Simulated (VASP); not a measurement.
C: vibrations by perturbation theory with LDA

The system is C.

```
C
1.0
     0.00000    1.76587    1.76587
     1.76587    0.00000    1.76587
     1.76587    1.76587    0.00000
C
2
Cartesian
  0.0000 0.0000 0.0000
  0.8829 0.8829 0.8829
```

- Program: VASP 6.6.1
- Task: vibrations by perturbation theory
- Functional: LDA
- Potentials or basis: VASP PAW LDA potentials, release 64 (C)
- Cutoff: 600 eV
- k mesh: 12 × 12 × 12
- Occupations: gaussian, width 0.01 eV
- Spin: no spin polarisation
- Dipole correction: no
- Further INCAR settings: ALGO = Normal; EDIFF = 1e-08; NBANDS = 11; IBRION = 8; NSW = 1

```yaml
Highest_phonon_frequency_at_Γ: 1327 cm⁻¹
```

Phonon frequencies in cm⁻¹ (negative: imaginary):
```csv
q point,frequencies
"(0.000, 0.000, 0.000)",0 0 0 1327 1327 1327
```

Wall time 46 s on 1 thread of Intel Xeon 8481C, on a shared host, peak memory 0.18 GiB.
